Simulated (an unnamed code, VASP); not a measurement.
CoSi in VASP and in the unnamed code

The input INCAR:

```
SYSTEM = CoSi
PREC = Accurate ; ENCUT = 600
EDIFF = 1E-7 ; ISMEAR = 0
SIGMA = 0.3 ; LREAL = .FALSE.
LASPH = .TRUE. ; NELM = 120
ALGO = Normal ; ISIF = 3
LWAVE = .FALSE. ; LCHARG = .FALSE.
GGA = PE ; IBRION = 2
NSW = 100 ; EDIFFG = -0.002
GGA_COMPAT = .FALSE. ; NELMIN = 4
```

KPOINTS

```
regular mesh
0
G
  8 8 8
  0 0 0
```

POSCAR

```
CoSi
1.0
    4.4380000000      0.0000000000      0.0000000000
    0.0000000000      4.4380000000      0.0000000000
    0.0000000000      0.0000000000      4.4380000000
Co Si
4 4
Direct
    0.1400000000      0.1400000000      0.1400000000
    0.3600000000      0.8600000000      0.6400000000
    0.6400000000      0.3600000000      0.8600000000
    0.8600000000      0.6400000000      0.3600000000
    0.8430000000      0.8430000000      0.8430000000
    0.6570000000      0.1570000000      0.3430000000
    0.3430000000      0.6570000000      0.1570000000
    0.1570000000      0.3430000000      0.6570000000
```

Input for the unnamed code:

```yaml
crystal:
  lattice:
    - [4.438, 0.0, 0.0]
    - [0.0, 4.438, 0.0]
    - [0.0, 0.0, 4.438]
  atoms:
    - { symbol: Co, position: [0.14, 0.14, 0.14] }
    - { symbol: Co, position: [0.36, 0.86, 0.64] }
    - { symbol: Co, position: [0.64, 0.36, 0.86] }
    - { symbol: Co, position: [0.86, 0.64, 0.36] }
    - { symbol: Si, position: [0.843, 0.843, 0.843] }
    - { symbol: Si, position: [0.657, 0.157, 0.343] }
    - { symbol: Si, position: [0.343, 0.657, 0.157] }
    - { symbol: Si, position: [0.157, 0.343, 0.657] }
basis:
  ecutwfc: 420
kpoints:
  mp_grid: { grid: [8, 8, 8] }
hamiltonian:
  xc: pbe
  pseudopotentials: { kind: paw }
scf:
  occupations: { method: gaussian, width: 0.3 }
output:
  forces: true
  stress: true
  eigenvalues: true
  write_density: true
  write_potential: true
  elf: true
  volumetric_format: npy
relax:
  adjacent_minimum: "off"
  f_tol: 0.002
  max_steps: 80
  cell: { stress_tol: 0.02 }
```

Alike in both runs: task relaxation of cell and atoms; functional PBE; k mesh 8 × 8 × 8; occupations gaussian, width 0.3 eV; no spin polarisation.

|  | VASP | unnamed code |
| --- | --- | --- |
| version | VASP 6.6.1 | unnamed code |
| potentials or method | VASP PAW PBE potentials, release 64 (Co, Si) | scalar-relativistic, plane waves, PAW |
| plane-wave cutoff (eV) | 600 | 420 |
| valence electrons in the cell | 52 | 84 |

```csv
,VASP,unnamed code,unnamed code less VASP
"gap on the k mesh at the Fermi level, each at its own relaxed structure (eV)",none,none,-
relaxed volume (Å³/atom),10.87,10.88,+0.007
relaxed length of the cell vector where the two differ most in proportion (Å),4.431,4.432,+0.0010
```

A gap of «none» marks a metal or a gap that the smearing closes. VASP's potentials hold 52 valence electrons a cell and the unnamed code's 84, so a difference there can come from the potentials and not from the codes.

Run times:

|  | VASP | unnamed code |
| --- | --- | --- |
| wall time | not given | 35 s |
| run on | 1 core | 4 threads |
| processor | Intel Xeon 8259CL | AMD EPYC 7R43 (Zen 3) |
| launch command | `mpirun -np 1 vasp_std > vasp.out` | `dft run input.yaml --threads 4 --pin off --max-ram 10240MiB --backend cpu --events-out ev --progress --plain --runs-dir out` |

Each time is that of a single run on a host shared with other jobs, which can slow it. The unnamed code's time covers its whole relaxation, of 7 steps. The unnamed code was a development build.
